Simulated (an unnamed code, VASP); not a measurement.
# Two plane-wave programs on Ta

INCAR

```
ALGO = Fast
EDIFF = 1E-6
ENCUT = 520
GGA = PS
ISIF = 2
ISMEAR = 0
LASPH = T
LCHARG = F
LREAL = F
LWAVE = F
NBANDS = 12
NELM = 60
PREC = Accurate
SIGMA = 0.15
```

File KPOINTS:

```
k-points
0
Gamma
  20 20 20
```

POSCAR

```
Ta
1.0
   -1.4598034852      1.6402286350      1.5582172032
    1.4598034852     -1.6402286350      1.5582172032
    1.4598034852      1.6402286350     -1.5582172032
Ta
1
Direct
    0.0000000000      0.0000000000      0.0000000000
```

Input for the unnamed code:

```yaml
crystal:
  lattice:
    - [-1.4598034852, 1.640228635, 1.5582172032]
    - [1.4598034852, -1.640228635, 1.5582172032]
    - [1.4598034852, 1.640228635, -1.5582172032]
  atoms:
    - { symbol: Ta, position: [0.0, 0.0, 0.0] }
basis:
  ecutwfc: 420
kpoints:
  mp_grid: { grid: [20, 20, 20] }
hamiltonian:
  xc: pbesol
  pseudopotentials: { kind: paw, paw: { folder: soft_1 } }
scf:
  occupations: { method: gaussian, width: 0.15 }
output:
  forces: true
  stress: true
  eigenvalues: true
```

Change from the starting cell: normal strain along x -0.1100, normal strain along z -0.0500.

Alike in both runs: task single point; functional PBEsol; k mesh 20 × 20 × 20; occupations gaussian, width 0.15 eV; no spin polarisation.

|  | VASP | unnamed code |
| --- | --- | --- |
| version | VASP 6.6.1 | unnamed code |
| potentials or method | VASP PAW PBE potentials, release 64 (Ta_pv) | scalar-relativistic, plane waves, PAW |
| plane-wave cutoff (eV) | 520 | 420 |
| valence electrons in the cell | 11 | 13 |

|  | VASP | unnamed code | unnamed code less VASP |
| --- | --- | --- | --- |
| gap on the k mesh at the Fermi level (eV) | none | none | - |
| pressure (GPa) | 49.5 | 48.6 | -0.88 |
| traceless stress, the component that is largest in VASP (GPa) | -9.54 | -9.52 | +0.016 |

VASP's potentials were made for PBE, not for PBEsol, and the unnamed code warns of the same on its side. A gap of «none» marks a metal or a gap that the smearing closes. Both programs put the cell under a high pressure, so it lies far from rest at this level. With one functional, cell and mesh, what is left measures potentials, basis and numerics. VASP's potentials hold 11 valence electrons a cell and the unnamed code's 13, so a difference there can come from the potentials and not from the codes.

Neither program's run includes spin-orbit coupling.

Cost of the runs:

- unnamed code: 9.4 s of wall time on 1 thread of an Arm Neoverse V2, started by `dft run input.yaml --threads 1 --pin off --max-ram 2048MiB --backend cpu --events-out ev --progress --plain --runs-dir out`.

Each run was timed once on a host shared with other jobs, which can slow it. A time includes anything else that the run computed. The unnamed code was a development build.
